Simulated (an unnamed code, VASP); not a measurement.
## BaTiO3 in VASP and in the unnamed code

```
CELL_PARAMETERS angstrom
3.83733 0.00000 0.00000
0.00000 2.94601 3.01643
0.00000 -2.94601 3.01643
ATOMIC_POSITIONS crystal
Ba 0.00000 0.02394 0.02394
Ti 0.50000 0.54251 0.54251
O 0.00000 0.47376 0.47376
O 0.50000 0.48946 0.96654
O 0.50000 0.96654 0.48946
```

Alike in both runs: functional r2SCAN; k mesh 2 × 2 × 2; occupations gaussian, width 0.02 eV; no spin polarisation.

The unnamed code relaxed the structure, and its values are those at the end. VASP's run is a single point on that final structure, the one shown.

```csv
,VASP,unnamed code
version,VASP 6.6.1,unnamed code
potentials or method,"VASP PAW PBE potentials, release 64 (Ba_sv, Ti_sv, O_h)","scalar-relativistic, plane waves, PAW"
plane-wave cutoff (eV),1480,500
valence electrons in the cell,40,40
```

|  | VASP | unnamed code | unnamed code less VASP |
| --- | --- | --- | --- |
| gap on the k mesh at the Fermi level (eV) | 3.41 | 3.40 | -0.016 |
| least direct gap on the mesh (eV) | 4.17 | 4.15 | -0.024 |
| pressure (GPa) | 1.6 | 0.0 | -1.63 |
| rms of the force components (eV/Å) | 0.061 | 0.000 | -0.0605 |

VASP's potentials were made for PBE, not for r2SCAN.

The k mesh is coarse, so the values compare programs but aren't converged. Neither program's run includes spin-orbit coupling.

Time and hardware:

- unnamed code: 83 s of wall time on 1 thread of an Intel Xeon at 2.5 GHz (Skylake/Cascade Lake), started by `dft run input.yaml --threads 1 --pin off --max-ram 2560MiB --backend cpu --events-out ev --progress --plain --runs-dir out`.

Each time is that of a single run on a shared host, so it is rough. The unnamed code's time covers its whole relaxation, of 12 steps. The unnamed code was a development build. These times show the scale of the cost.
